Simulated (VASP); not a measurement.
# Al in VASP: notebook

Al is run at these levels: PBEsol; tasks: single point.

Everything below comes from runs of VASP 6.6.1. Logs are shortened: lines on timing, memory, paths and dates and some standing lists are left out, and cuts for length are marked.

## (1) The cell of the first run

It takes space group I4/mmm (No. 139, tetragonal). The conventional cell has a = 2.791 Å, b = 2.791 Å, c = 4.048 Å, α = 90.00°, β = 90.00°, γ = 90.00°. Al (site symmetry 4/mmm) has 12 Al at 2.79 to 2.83 Å within 3.7 Å.

## (2) Single point, PBEsol (strain -0.025 along x and y, +0.000 along z)

Input file INCAR:

```
PREC = Accurate
ENCUT = 500
EDIFF = 1E-6
ISMEAR = 0
SIGMA = 0.15
LREAL = F
LASPH = T
NELM = 120
ALGO = Normal
ISIF = 2
LWAVE = F
LCHARG = F
GGA = PS
NBANDS = 8
GGA_COMPAT = F
```

Input file KPOINTS:

```
regular mesh
0
Gamma
  20 20 20
```

Input file POSCAR:

```
Al
1.0
    0.0000000000      1.9733805000      2.0239800000
    1.9733805000      0.0000000000      2.0239800000
    1.9733805000      1.9733805000      0.0000000000
Al
1
Direct
    0.0000000000      0.0000000000      0.0000000000
```

Potentials or basis: VASP PAW PBE potentials, release 64 (Al).

Command:

```console
$ cat potpaw_PBE.64/Al/POTCAR > POTCAR
$ mpirun -np 1 vasp_std > vasp.out
```

OUTCAR:

```text
PREC = Accurate
   ENCUT = 500
   EDIFF = 1E-6
   ISMEAR = 0
   LREAL = F
   LASPH = T
   NELM = 120
   ISIF = 2
   GGA = PS

 ion  position               nearest neighbor table
   1  0.000  0.000  0.000-

  LATTYP: Found a body centered tetragonal cell.
 ALAT       =     2.7907814668
 C/A-ratio  =     1.4504754486

  Lattice vectors:

 A1 = (  -1.9733805000,   0.0000000000,   2.0239800000)
 A2 = (   1.9733805000,   0.0000000000,   2.0239800000)
 A3 = (   0.0000000000,   1.9733805000,  -2.0239800000)

Analysis of symmetry for initial positions (statically):
=====================================================================
 Subroutine PRICEL returns:
 Original cell was already a primitive cell.

 Routine SETGRP: Setting up the symmetry group for a
 body centered tetragonal supercell.

 Subroutine GETGRP returns: Found 16 space group operations
 (whereof 16 operations were pure point group operations)
 out of a pool of 16 trial point group operations.

The static configuration has the point symmetry D_4h.

Analysis of symmetry for dynamics (positions and initial velocities):
=====================================================================
 Subroutine PRICEL returns:
 Original cell was already a primitive cell.

 Routine SETGRP: Setting up the symmetry group for a
 body centered tetragonal supercell.

 Subroutine GETGRP returns: Found 16 space group operations
 (whereof 16 operations were pure point group operations)
 out of a pool of 16 trial point group operations.

The dynamic configuration has the point symmetry D_4h.

 Subroutine INISYM returns: Found 16 space group operations
 (whereof 16 operations are pure point group operations),
 and found     1 'primitive' translations

----------------------------------------------------------------------------------------

                                     Primitive cell

  volume of cell :      15.7637

  direct lattice vectors                    reciprocal lattice vectors
     0.000000000  1.973380500  2.023980000    -0.253372322  0.253372322  0.247038014
     1.973380500  0.000000000  2.023980000     0.253372322 -0.253372322  0.247038014
     1.973380500  1.973380500  0.000000000     0.253372322  0.253372322 -0.247038014

  length of vectors
     2.826787158  2.826787158  2.790781467     0.435227352  0.435227352  0.435227352

  position of ions in fractional coordinates (direct lattice)
     0.000000000  0.000000000  0.000000000

  ion indices of the primitive-cell ions
   primitive index   ion index
                 1           1

----------------------------------------------------------------------------------------

 KPOINTS: regular mesh

Automatic generation of k-mesh.
 Grid dimensions read from file:
 generate k-points for:   20   20   20

 Generating k-lattice:

  Cartesian coordinates                     Fractional coordinates (reciprocal lattice)
    -0.012668616  0.012668616  0.012351901     0.050000000  0.000000000  0.000000000
     0.012668616 -0.012668616  0.012351901     0.000000000  0.050000000  0.000000000
     0.012668616  0.012668616 -0.012351901    -0.000000000 -0.000000000  0.050000000

  Length of vectors
     0.021761368  0.021761368  0.021761368

  Shift w.r.t. Gamma in fractional coordinates (k-lattice)
     0.000000000  0.000000000  0.000000000

 Subroutine IBZKPT returns following result:
 ===========================================

 Found    641 irreducible k-points:

 Following reciprocal coordinates:
            Coordinates               Weight
  0.000000  0.000000  0.000000      1.000000
  0.050000  0.000000  0.000000      8.000000
  0.100000  0.000000  0.000000      8.000000
  0.150000  0.000000  0.000000      8.000000
  0.200000  0.000000  0.000000      8.000000
  0.250000 -0.000000  0.000000      8.000000
[... 16 lines left out ...]
 -0.400000  0.050000  0.000000      8.000000
 -0.350000  0.050000  0.000000      8.000000
 [... further k-points ...]
   k-points           NKPTS =    641   k-points in BZ     NKDIM =    641   number of bands    NBANDS=      8
   number of dos      NEDOS =    301   number of ions     NIONS =      1
   total plane-waves  NPLWV =  11520
   dimension x,y,z NGX =    24 NGY =   24 NGZ =   20
   dimension x,y,z NGXF=    48 NGYF=   48 NGZF=   40
   ions per type =               1
   NGX,Y,Z   is equivalent  to a cutoff of  14.11, 14.11, 11.91 a.u.
   NGXF,Y,Z  is equivalent  to a cutoff of  28.23, 28.23, 23.83 a.u.
 SYSTEM =  unknown system
   PREC   = accura    normal or accurate (medium, high low for compatibility)
   ISTART =      0    job   : 0-new  1-cont  2-samecut
   ICHARG =      2    charge: 1-file 2-atom 10-const
   ISPIN  =      1    spin polarized calculation?
   LNONCOLLINEAR =      F non collinear calculations
   LSORBIT =      F    spin-orbit coupling
   LASPH  =      T    aspherical Exc in radial PAW
   ENCUT  =  500.0 eV  36.75 Ry    6.06 a.u.   5.15  5.15  5.09*2*pi/ulx,y,z
   NELM   =    120;   NELMIN=  2; NELMDL= -5     # of ELM steps
   EDIFF  = 0.1E-05   stopping-criterion for ELM
   LREAL  =      F    real-space projection
   EDIFFG = 0.1E-04   stopping-criterion for IOM
   NSW    =      0    number of steps for IOM
   IBRION =     -1    ionic relax: 0-MD 1-quasi-New 2-CG
   NFREE  =      0    steps in history (QN), initial steepest desc. (CG)
   ISIF   =      2    stress and relaxation
   ISYM   =      2    0-nonsym 1-usesym 2-fastsym
   POTIM  = 0.5000    time-step for ionic-motion
   TEBEG  =    0.0;   TEEND  =   0.0 temperature during run
   PSTRESS=    0.0 pullay stress
   NELECT =       3.0000    total number of electrons
   NUPDOWN=      -1.0000    fix difference up-down
   EMIN   =  10.00;   EMAX   =-10.00  energy-range for DOS
   EFERMI =   0.00;   METHOD = LEGACY
   ISMEAR =     0;   SIGMA  =   0.15  broadening in eV -4-tet -1-fermi 0-gaus
   EFERMI_NEDOS =   21; number of points for ismear=-14 and -15
   IALGO  =     38    algorithm
   IMIX   =      4    mixing-type and parameters
     AMIX     =   0.40;   BMIX     =  1.00
     AMIX_MAG =   1.60;   BMIX_MAG =  1.00
  volume/ion in A,a.u.               =      15.76       106.38
  Fermi-wavevector in a.u.,A,eV,Ry     =   0.941664  1.779487 12.064708  0.886731
  Thomas-Fermi vector in A             =   2.069197
   LORBIT       =      0    0 simple, 1 ext, 2 COOP (PROOUT), +10 PAW based schemes
   GGA     = PS    functional components
   LHFCALC =     F    Hartree Fock is set to
   AEXX    =    0.0000 exact exchange contribution
   IVDW    =     0    specifies the selected vdW correction
   LEPSILON=     F    determine dielectric tensor
   LRPA    =     F    only Hartree local field effects (RPA)
 non-spin polarized calculation
 Gauss-broadening in eV      SIGMA  =   0.15
  energy-cutoff  :      500.00
  volume of cell :       15.76
 maximum number of plane-waves:       410
 NGX is ok and might be reduce to    24

 number of electron       3.0000000 magnetization

 Free energy of the ion-electron system (eV)
  ---------------------------------------------------
  ext. energy  EPLUGINS =         0.00000000
  ---------------------------------------------------
  free energy    TOTEN  =        -4.09018265 eV

  energy without entropy =       -4.08596020  energy(sigma->0) =       -4.08807142

 E-fermi :   8.4663     XC(G=0): -10.4245

 val. band max:        8.4583687695   @ k =  -0.2500   0.2000   0.1500
 cond. band min:       8.4860968007   @ k =  -0.3000   0.1000   0.0500
 fundamental gap:      0.0277280312
 Fermi energy:         8.4662865607

 k-point     1 :       0.0000    0.0000    0.0000
  band No.  band energies     occupation
      1      -3.0155      2.00000
      2      21.1015      0.00000
      3      21.3854      0.00000
      4      21.3854      0.00000
      5      23.1039      0.00000
      6      23.1039      0.00000
      7      23.1839      0.00000
      8      25.2636      0.00000

 k-point     2 :       0.0500    0.0000    0.0000
  band No.  band energies     occupation
      1      -2.9455      2.00000
      2      20.0024      0.00000
      3      20.9762      0.00000
      4      21.1598      0.00000
      5      23.4424      0.00000
      6      23.4788      0.00000
      7      23.6194      0.00000
      8      26.0187      0.00000

 k-point     3 :       0.1000    0.0000    0.0000
  band No.  band energies     occupation
      1      -2.7355      2.00000
      2      17.9948      0.00000
      3      20.5214      0.00000
      4      20.7422      0.00000
      5      23.6821      0.00000
      6      24.1897      0.00000
      7      24.2371      0.00000
      8      26.4238      0.00000

 k-point     4 :       0.1500    0.0000    0.0000
  band No.  band energies     occupation
      1      -2.3863      2.00000
      2      15.9269      0.00000
      3      20.0850      0.00000
      4      20.3500      0.00000
      5      23.5374      0.00000
      6      24.7599      0.00000
      7      25.0442      0.00000
      8      25.8568      0.00000

 k-point     5 :       0.2000    0.0000    0.0000
  band No.  band energies     occupation
      1      -1.8990      2.00000
      2      13.9054      0.00000
      3      19.7280      0.00000
      4      20.0426      0.00000
      5      23.3585      0.00000
      6      24.0444      0.00000
      7      24.9667      0.00000
      8      26.5653      0.00000
[... 177 lines left out ...]
 k-point    22 :      -0.4500    0.0500    0.0000
  band No.  band energies     occupation
      1       3.0324      2.00000
      2       4.7886      2.00000
      3      17.9981      0.00000
      4      19.8093      0.00000
      5      20.8933      0.00000
      6      21.3718      0.00000
      7      24.4819      0.00000
      8      24.8694      0.00000

 k-point    23 :      -0.4000    0.0500    0.0000
  band No.  band energies     occupation
      1       1.8480      2.00000
      2       6.2521      2.00000
      3      17.7783      0.00000
      4      20.3629      0.00000
      5      21.0857      0.00000
      6      21.4302      0.00000
      7      24.1592      0.00000
      8      25.4061      0.00000

 k-point    24 :      -0.3500    0.0500    0.0000
  band No.  band energies     occupation
      1       0.7827      2.00000
      2       7.8394      2.00000
      3      17.6778      0.00000
      4      20.8612      0.00000
      5      21.0860      0.00000
      6      22.0784      0.00000
      7      23.9352      0.00000
      8      26.0647      0.00000

 [... further k-points ...]

------------------------ aborting loop because EDIFF is reached ----------------------------------------

  FORCE on cell =-STRESS in cart. coord.  units (eV):
  Direction    XX          YY          ZZ          XY          YZ          ZX
  --------------------------------------------------------------------------------------
  -------------------------------------------------------------------------------------
  Total        0.2778849      0.2778849      0.1348064      0.0000000      0.0000000     -0.0000000
  in kB       28.2434448     28.2434448     13.7013442      0.0000000      0.0000000     -0.0000000
  external PRESSURE =      23.3960779 kB  Pullay stress =       0.0000000 kB

 VOLUME and BASIS-vectors are now :
 -----------------------------------------------------------------------------
  energy-cutoff  :      500.00
  volume of cell :       15.76
      direct lattice vectors                 reciprocal lattice vectors
     0.000000000  1.973380500  2.023980000    -0.253372322  0.253372322  0.247038014
     1.973380500  0.000000000  2.023980000     0.253372322 -0.253372322  0.247038014
     1.973380500  1.973380500  0.000000000     0.253372322  0.253372322 -0.247038014

 POSITION                                       TOTAL-FORCE (eV/Angst)
 -----------------------------------------------------------------------------------
      0.00000      0.00000      0.00000        -0.000000     -0.000000      0.000000
 -----------------------------------------------------------------------------------
    total drift:                                0.000000      0.000000     -0.000000

  FREE ENERGIE OF THE ION-ELECTRON SYSTEM (eV)
  ---------------------------------------------------
  free  energy   TOTEN  =        -4.0901826459 eV

  energy  without entropy=       -4.0859601966  energy(sigma->0) =       -4.08807142
```

Run time: 45 s. Hardware: 1 thread of Intel Xeon (Emerald Rapids), shared host; peak memory 0.18 GiB.

Results:

```
Free energy            : -4.0902 eV
Pressure               : 2.3 GPa
Band gap on the k mesh : zero (an odd number of electrons rules out a gap without spin polarisation)
```

Stress tensor (GPa, compression positive):
```
2.82 0.00 0.00
0.00 2.82 0.00
0.00 0.00 1.37
```

Levels at points of the mesh, in eV from the Fermi level:
```
           k point  band 1  band 2  band 3  band 4  band 5
(0.00, 0.00, 0.00)  -11.48   12.64   12.92   12.92   14.64
(0.50, 0.00, 0.00)   -4.81   -4.47   11.30   11.49   11.91
(0.50, 0.50, 0.00)   -3.31   -2.00    5.43    6.09    6.09
(0.50, 0.00, 0.50)   -2.93   -1.48    5.14    5.53    5.70
```

Caveat: the cell differs from its parent crystal (strain -0.025 along x and y, +0.000 along z); the PAW data sets were made with another functional, which shifts forces and pressure a little.

## (3) Single point, PBEsol (strain -0.025 along x and y, +0.025 along z)

INCAR: that of step 2 with these lines changed.

```diff
@@ -11,4 +11,6 @@
 LWAVE = F
-LCHARG = F
+LCHARG = T
 GGA = PS
+LELF = T
+LVHAR = T
 NBANDS = 8
```

Input file KPOINTS:

```
Automatic mesh
0
Gamma
  20 20 20
```

Input file POSCAR:

```
Al
1.0
    0.0000000000      1.9733805000      2.0745795000
    1.9733805000      0.0000000000      2.0745795000
    1.9733805000      1.9733805000      0.0000000000
Al
1
Direct
    0.0000000000      0.0000000000      0.0000000000
```

Potentials or basis: VASP PAW PBE potentials, release 64 (Al).

Command:

```console
$ cat potpaw_PBE.64/Al/POTCAR > POTCAR
$ mpirun -np 1 vasp_std > vasp.out
```

It took 30 s on 1 thread of Intel Xeon 8481C, shared host; peak memory 0.18 GiB.

It converged, with:

| Property | Result |
| --- | --- |
| Free energy | -4.0896 eV |
| Pressure | 0.3 GPa |
| Band gap on the k mesh | zero (an odd number of electrons rules out a gap without spin polarisation) |

Stress tensor (GPa, compression positive):
```
 1.29  0.00  0.00
 0.00  1.29  0.00
 0.00  0.00 -1.68
```

Levels at points of the mesh, in eV from the Fermi level:
```csv
k point,band 1,band 2,band 3,band 4,band 5,band 6
"(0.00, 0.00, 0.00)",-11.29,12.36,12.92,12.92,14.32,14.32
"(0.50, 0.00, 0.00)",-4.69,-4.41,10.85,10.88,12.10,12.25
"(0.50, 0.50, 0.00)",-3.45,-2.31,5.64,6.31,6.31,9.87
"(0.50, 0.00, 0.50)",-2.73,-1.28,5.08,5.21,5.56,8.93
```

Caveat: the cell differs from its parent crystal (strain -0.025 along x and y, +0.025 along z); the PAW data sets were made with another functional, which shifts forces and pressure a little.

(Continued in part 2 of 2.)

The gap in the log of VASP goes by the Fermi energy; the results here count the filled bands.